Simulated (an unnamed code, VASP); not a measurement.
## Zr: VASP beside the unnamed code

```xyz
4
Lattice="3.1169 0.0000 0.0000 -1.5584 2.6993 0.0000 0.0000 0.0000 27.5647" Properties=species:S:1:pos:R:3 pbc="T T T"
Zr    1.5584    0.8998    7.0256
Zr    0.0000    1.7995    9.4641
Zr    1.5584    0.8998   12.0945
Zr    0.0000    1.7995   14.5329
```

Alike in both runs: functional PBEsol; dispersion D3(BJ); k mesh 12 × 12 × 1; occupations methfessel-paxton of order 1, width 0.1 eV; no spin polarisation.

The unnamed code relaxed the structure, and its values are those at the end. VASP's run is a single point on that final structure, the one shown.

|  | VASP | unnamed code |
| --- | --- | --- |
| version | VASP 6.6.1 | unnamed code |
| potentials or method | VASP PAW PBE potentials, release 64 (Zr_sv) | scalar-relativistic, plane waves, PAW |
| plane-wave cutoff (eV) | 400 | 420 |
| valence electrons in the cell | 48 | 48 |

|  | VASP | unnamed code | unnamed code less VASP |
| --- | --- | --- | --- |
| gap on the k mesh at the Fermi level (eV) | none | none | - |
| rms of the force components (eV/Å) | 0.004 | 0.004 | -0.0004 |

VASP's potentials were made for PBE, not for PBEsol, and the unnamed code warns of the same on its side. A gap of «none» marks a metal or a gap that the smearing closes. The unnamed code's warnings: xc potential rough in thin density.

Run times:

|  | VASP | unnamed code |
| --- | --- | --- |
| wall time | not given | 47 s |
| run on | 1 core | 2 threads |
| processor | Intel Xeon 8259CL | Intel Xeon Platinum 8259CL (Skylake/Cascade Lake) |
| launch command | `mpirun -np 1 vasp_std > vasp.out` | `dft run input.yaml --threads 2 --pin off --max-ram 5120MiB --backend cpu --events-out ev --progress --plain --runs-dir out` |

Each time is that of a single run on a host shared with other jobs, which can slow it. The unnamed code's time covers its whole relaxation, of 5 steps. The unnamed code was a development build.
